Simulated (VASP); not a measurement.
# Co (Fd-3m) in VASP: single point with LDA

Aim: the single point of Co with LDA.

Everything below comes from runs of VASP 6.6.1. Logs are shortened: lines on timing, memory, paths and dates and some standing lists are left out, and cuts for length are marked.

## Step 1: The cell of the first run

The structure is cubic, space group Fd-3m (No. 227). Conventional cell: a = 4.797 Å, b = 4.797 Å, c = 4.797 Å, α = 90.00°, β = 90.00°, γ = 90.00°. Co (site symmetry -43m) has 4 Co at 2.08 Å within 2.8 Å.

## Step 2: Single point, LDA

INCAR

```
SYSTEM = Co
PREC = Accurate
ENCUT = 520
EDIFF = 1E-7
ISMEAR = -1
SIGMA = 0.13605693000000002
LREAL = .False.
LASPH = .True.
NELM = 100
ALGO = Normal
ISIF = 2
LWAVE = .False.
LCHARG = .False.
GGA = CA
NBANDS = 16
```

KPOINTS

```
regular mesh
0
Gamma
  10 10 10
  0 0 0
```

POSCAR

```
Co
1.0
    0.0000000000      2.3984364816      2.3984364816
    2.3984364816      0.0000000000      2.3984364816
    2.3984364816      2.3984364816      0.0000000000
Co
2
Direct
    0.0000000000      0.0000000000      0.0000000000
    0.2500000000      0.2500000000      0.2500000000
```

Potentials or basis: VASP PAW LDA potentials, release 64 (Co).

Launch:

```bash
$ cat potpaw_LDA.64/Co/POTCAR > POTCAR
$ mpirun -np 1 vasp_std > vasp.out
```

OUTCAR:

```text
SYSTEM = Co
   PREC = Accurate
   ENCUT = 520
   EDIFF = 1E-7
   ISMEAR = -1
   LREAL = .False.
   LASPH = .True.
   NELM = 100
   ISIF = 2
   GGA = CA

 ion  position               nearest neighbor table
   1  0.000  0.000  0.000-   2 2.08   2 2.08   2 2.08   2 2.08
   2  0.250  0.250  0.250-   1 2.08   1 2.08   1 2.08   1 2.08

  LATTYP: Found a face centered cubic cell.
 ALAT       =     4.7968729632

  Lattice vectors:

 A1 = (   0.0000000000,   2.3984364816,   2.3984364816)
 A2 = (   2.3984364816,   0.0000000000,   2.3984364816)
 A3 = (   2.3984364816,   2.3984364816,   0.0000000000)

Analysis of symmetry for initial positions (statically):
=====================================================================
 Subroutine PRICEL returns:
 Original cell was already a primitive cell.

 Routine SETGRP: Setting up the symmetry group for a
 face centered cubic supercell.

 Subroutine GETGRP returns: Found 48 space group operations
 (whereof 24 operations were pure point group operations)
 out of a pool of 48 trial point group operations.

The static configuration has the point symmetry T_d .
 The point group associated with its full space group is O_h .

Analysis of symmetry for dynamics (positions and initial velocities):
=====================================================================
 Subroutine PRICEL returns:
 Original cell was already a primitive cell.

 Routine SETGRP: Setting up the symmetry group for a
 face centered cubic supercell.

 Subroutine GETGRP returns: Found 48 space group operations
 (whereof 24 operations were pure point group operations)
 out of a pool of 48 trial point group operations.

The dynamic configuration has the point symmetry T_d .
 The point group associated with its full space group is O_h .

 Subroutine INISYM returns: Found 48 space group operations
 (whereof 24 operations are pure point group operations),
 and found     1 'primitive' translations

----------------------------------------------------------------------------------------

                                     Primitive cell

  volume of cell :      27.5940

  direct lattice vectors                    reciprocal lattice vectors
     0.000000000  2.398436482  2.398436482    -0.208469144  0.208469144  0.208469144
     2.398436482  0.000000000  2.398436482     0.208469144 -0.208469144  0.208469144
     2.398436482  2.398436482  0.000000000     0.208469144  0.208469144 -0.208469144

  length of vectors
     3.391901401  3.391901401  3.391901401     0.361079149  0.361079149  0.361079149

  position of ions in fractional coordinates (direct lattice)
     0.000000000  0.000000000  0.000000000
     0.250000000  0.250000000  0.250000000

  ion indices of the primitive-cell ions
   primitive index   ion index
                 1           1
                 2           2

----------------------------------------------------------------------------------------

 KPOINTS: regular mesh

Automatic generation of k-mesh.
 Grid dimensions read from file:
 generate k-points for:   10   10   10

 Generating k-lattice:

  Cartesian coordinates                     Fractional coordinates (reciprocal lattice)
    -0.020846914  0.020846914  0.020846914     0.100000000  0.000000000  0.000000000
     0.020846914 -0.020846914  0.020846914     0.000000000  0.100000000  0.000000000
     0.020846914  0.020846914 -0.020846914     0.000000000  0.000000000  0.100000000

  Length of vectors
     0.036107915  0.036107915  0.036107915

  Shift w.r.t. Gamma in fractional coordinates (k-lattice)
     0.000000000  0.000000000  0.000000000

 Subroutine IBZKPT returns following result:
 ===========================================

 Found     47 irreducible k-points:

 Following reciprocal coordinates:
            Coordinates               Weight
  0.000000  0.000000  0.000000      1.000000
  0.100000  0.000000  0.000000      8.000000
  0.200000  0.000000  0.000000      8.000000
  0.300000  0.000000  0.000000      8.000000
  0.400000  0.000000  0.000000      8.000000
  0.500000  0.000000  0.000000      4.000000
[... 16 lines left out ...]
  0.300000  0.300000  0.000000      6.000000
  0.400000  0.300000  0.000000     24.000000
 [... further k-points ...]
   k-points           NKPTS =     47   k-points in BZ     NKDIM =     47   number of bands    NBANDS=     16
   number of dos      NEDOS =    301   number of ions     NIONS =      2
   total plane-waves  NPLWV =  21952
   dimension x,y,z NGX =    28 NGY =   28 NGZ =   28
   dimension x,y,z NGXF=    56 NGYF=   56 NGZF=   56
   ions per type =               2
   NGX,Y,Z   is equivalent  to a cutoff of  13.72, 13.72, 13.72 a.u.
   NGXF,Y,Z  is equivalent  to a cutoff of  27.45, 27.45, 27.45 a.u.
 SYSTEM =  Co
   PREC   = accura    normal or accurate (medium, high low for compatibility)
   ISTART =      0    job   : 0-new  1-cont  2-samecut
   ICHARG =      2    charge: 1-file 2-atom 10-const
   ISPIN  =      1    spin polarized calculation?
   LNONCOLLINEAR =      F non collinear calculations
   LSORBIT =      F    spin-orbit coupling
   LASPH  =      T    aspherical Exc in radial PAW
   ENCUT  =  520.0 eV  38.22 Ry    6.18 a.u.   6.31  6.31  6.31*2*pi/ulx,y,z
   NELM   =    100;   NELMIN=  2; NELMDL= -5     # of ELM steps
   EDIFF  = 0.1E-06   stopping-criterion for ELM
   LREAL  =      F    real-space projection
   EDIFFG = 0.1E-05   stopping-criterion for IOM
   NSW    =      0    number of steps for IOM
   IBRION =     -1    ionic relax: 0-MD 1-quasi-New 2-CG
   NFREE  =      0    steps in history (QN), initial steepest desc. (CG)
   ISIF   =      2    stress and relaxation
   ISYM   =      2    0-nonsym 1-usesym 2-fastsym
   POTIM  = 0.5000    time-step for ionic-motion
   TEBEG  =    0.0;   TEEND  =   0.0 temperature during run
   PSTRESS=    0.0 pullay stress
   NELECT =      18.0000    total number of electrons
   NUPDOWN=      -1.0000    fix difference up-down
   EMIN   =  10.00;   EMAX   =-10.00  energy-range for DOS
   EFERMI =   0.00;   METHOD = LEGACY
   ISMEAR =    -1;   SIGMA  =   0.14  broadening in eV -4-tet -1-fermi 0-gaus
   EFERMI_NEDOS =   21; number of points for ismear=-14 and -15
   IALGO  =     38    algorithm
   IMIX   =      4    mixing-type and parameters
     AMIX     =   0.40;   BMIX     =  1.00
     AMIX_MAG =   1.60;   BMIX_MAG =  1.00
  volume/ion in A,a.u.               =      13.80        93.11
  Fermi-wavevector in a.u.,A,eV,Ry     =   1.419801  2.683035 27.427095  2.015835
  Thomas-Fermi vector in A             =   2.540783
   LORBIT       =      0    0 simple, 1 ext, 2 COOP (PROOUT), +10 PAW based schemes
   GGA     = CA    functional components
   LHFCALC =     F    Hartree Fock is set to
   AEXX    =    0.0000 exact exchange contribution
   IVDW    =     0    specifies the selected vdW correction
   LEPSILON=     F    determine dielectric tensor
   LRPA    =     F    only Hartree local field effects (RPA)
 non-spin polarized calculation
  energy-cutoff  :      520.00
  volume of cell :       27.59
 maximum number of plane-waves:       757
 NGX is ok and might be reduce to    28
   NGX = 13   NGY = 13   NGZ = 13

 number of electron      18.0000008 magnetization

 Free energy of the ion-electron system (eV)
  ---------------------------------------------------
  ext. energy  EPLUGINS =         0.00000000
  ---------------------------------------------------
  free energy    TOTEN  =       -13.68442704 eV

  energy without entropy =      -13.45485663  energy(sigma->0) =      -13.56964184

 E-fermi :   6.8978     XC(G=0): -12.0722

 val. band max:        6.8162023849   @ k =  -0.3000   0.2000   0.0000
 cond. band min:       6.9087937427   @ k =  -0.3000   0.3000   0.1000
 fundamental gap:      0.0925913578
 Fermi energy:         6.8977855923

 k-point     1 :       0.0000    0.0000    0.0000
  band No.  band energies     occupation
      1      -0.3471      2.00000
      2       3.5651      2.00000
      3       3.5651      2.00000
      4       3.7805      2.00000
      5       3.7805      2.00000
      6       3.7805      2.00000
[... 8 lines left out ...]
     15      21.1836      0.00000
     16      21.1836      0.00000

 k-point     2 :       0.1000    0.0000    0.0000
  band No.  band energies     occupation
      1      -0.1382      2.00000
      2       3.4563      2.00000
      3       3.4563      2.00000
      4       3.7921      2.00000
      5       3.9388      2.00000
      6       3.9388      2.00000
[... 8 lines left out ...]
     15      21.8508      0.00000
     16      22.5695      0.00000

 k-point     3 :       0.2000    0.0000    0.0000
  band No.  band energies     occupation
      1       0.4668      2.00000
      2       3.3742      2.00000
      3       3.3742      2.00000
      4       3.8424      2.00000
      5       4.1168      2.00000
      6       4.1168      2.00000
[... 8 lines left out ...]
     15      21.1043      0.00000
     16      23.1396      0.00000

 k-point     4 :       0.3000    0.0000    0.0000
  band No.  band energies     occupation
      1       1.3849      2.00000
      2       3.3993      2.00000
      3       3.3993      2.00000
      4       3.9400      2.00000
      5       4.1284      2.00000
      6       4.1284      2.00000
[... 8 lines left out ...]
     15      20.4484      0.00000
     16      22.1310      0.00000

 k-point     5 :       0.4000    0.0000    0.0000
  band No.  band energies     occupation
      1       2.4060      2.00000
      2       3.5291      2.00000
      3       3.5291      2.00000
      4       3.8826      2.00000
      5       3.9684      2.00000
      6       3.9684      2.00000
[... 8 lines left out ...]
     15      20.0389      0.00000
     16      21.4667      0.00000

 k-point     6 :       0.5000    0.0000    0.0000
  band No.  band energies     occupation
      1       3.0458      2.00000
      2       3.5831      2.00000
      3       3.7125      2.00000
      4       3.7125      2.00000
      5       3.7631      2.00000
      6       3.7631      2.00000
[... 8 lines left out ...]
     15      19.9022      0.00000
     16      21.2422      0.00000

 k-point     7 :       0.1000    0.1000    0.0000
  band No.  band energies     occupation
      1      -0.0681      2.00000
      2       3.2910      2.00000
      3       3.6579      2.00000
      4       3.7999      2.00000
      5       3.7999      2.00000
      6       4.0760      2.00000
[... 8 lines left out ...]
     15      20.3638      0.00000
     16      22.0884      0.00000

 k-point     8 :       0.2000    0.1000    0.0000
  band No.  band energies     occupation
      1       0.4064      2.00000
      2       3.1618      2.00000
      3       3.6283      2.00000
      4       3.8260      2.00000
      5       3.9517      2.00000
      6       4.2724      2.00000
[... 8 lines left out ...]
     15      20.4205      0.00000
     16      21.2257      0.00000

 k-point     9 :       0.3000    0.1000    0.0000
  band No.  band energies     occupation
      1       1.2232      2.00000
      2       3.1332      2.00000
      3       3.6380      2.00000
      4       3.8821      2.00000
      5       4.0140      2.00000
      6       4.3722      2.00000
[... 8 lines left out ...]
     15      19.4519      0.00000
     16      22.8068      0.00000
[... 172 lines left out ...]
 k-point    19 :       0.5000    0.2000    0.0000
  band No.  band energies     occupation
      1       2.9115      2.00000
      2       3.0598      2.00000
      3       3.6824      2.00000
      4       3.8203      2.00000
      5       4.2635      2.00000
      6       4.4308      2.00000
[... 8 lines left out ...]
     15      18.5902      0.00000
     16      24.2469      0.00000

 k-point    20 :      -0.4000    0.2000    0.0000
  band No.  band energies     occupation
      1       2.8735      2.00000
      2       3.4000      2.00000
      3       3.4697      2.00000
      4       3.7634      2.00000
      5       4.2828      2.00000
      6       4.4540      2.00000
[... 8 lines left out ...]
     15      18.8335      0.00000
     16      23.8537      0.00000

 k-point    21 :      -0.3000    0.2000    0.0000
  band No.  band energies     occupation
      1       2.4603      2.00000
      2       3.2828      2.00000
      3       3.5774      2.00000
      4       3.7089      2.00000
      5       4.1132      2.00000
      6       4.6121      2.00000
[... 8 lines left out ...]
     15      19.3140      0.00000
     16      23.4967      0.00000

 k-point    22 :      -0.2000    0.2000    0.0000
  band No.  band energies     occupation
      1       1.6665      2.00000
      2       3.1869      2.00000
      3       3.6161      2.00000
      4       3.7278      2.00000
      5       4.0593      2.00000
      6       4.5650      2.00000
[... 8 lines left out ...]
     15      20.0273      0.00000
     16      23.2766      0.00000

 k-point    23 :       0.3000    0.3000    0.0000
  band No.  band energies     occupation
      1       1.9839      2.00000
      2       2.7752      2.00000
      3       3.8494      2.00000
      4       3.8494      2.00000
      5       4.1843      2.00000
      6       4.3463      2.00000
[... 8 lines left out ...]
     15      18.2704      0.00000
     16      18.6592      0.00000

 k-point    24 :       0.4000    0.3000    0.0000
  band No.  band energies     occupation
      1       2.6694      2.00000
      2       2.7621      2.00000
      3       3.8317      2.00000
      4       3.8417      2.00000
      5       4.0957      2.00000
      6       4.5396      2.00000
[... 8 lines left out ...]
     15      18.2525      0.00000
     16      19.4301      0.00000

 [... further k-points ...]
[... 5 lines left out ...]
  --------------------------------------------------------------------------------------
  -------------------------------------------------------------------------------------
  Total       -0.2765611     -0.2765611     -0.2765611      0.0000000      0.0000000      0.0000000
  in kB      -16.0578369    -16.0578369    -16.0578369      0.0000000      0.0000000      0.0000000
  external PRESSURE =     -16.0578369 kB  Pullay stress =       0.0000000 kB

 VOLUME and BASIS-vectors are now :
 -----------------------------------------------------------------------------
  energy-cutoff  :      520.00
  volume of cell :       27.59
      direct lattice vectors                 reciprocal lattice vectors
     0.000000000  2.398436482  2.398436482    -0.208469144  0.208469144  0.208469144
     2.398436482  0.000000000  2.398436482     0.208469144 -0.208469144  0.208469144
     2.398436482  2.398436482  0.000000000     0.208469144  0.208469144 -0.208469144

 POSITION                                       TOTAL-FORCE (eV/Angst)
 -----------------------------------------------------------------------------------
      0.00000      0.00000      0.00000         0.000000     -0.000000     -0.000000
      1.19922      1.19922      1.19922        -0.000000      0.000000      0.000000
 -----------------------------------------------------------------------------------
    total drift:                                0.000000      0.000000      0.000000

  FREE ENERGIE OF THE ION-ELECTRON SYSTEM (eV)
  ---------------------------------------------------
  free  energy   TOTEN  =       -13.6844270448 eV

  energy  without entropy=      -13.4548566325  energy(sigma->0) =      -13.56964184
```

Wall time 24 s (1 thread of Intel Xeon 6975P-C, shared host); peak memory 0.15 GiB.

Results:

* Free energy: -13.6844 eV
* Pressure: -1.6 GPa
* Band gap on the k mesh: zero (band 9 reaches 7.43 eV, above the bottom of band 10 at 6.53 eV)

Caveat: the run has no spin polarisation. Spin polarisation is off, so any magnetic state and its effect on volume and gap are missing.
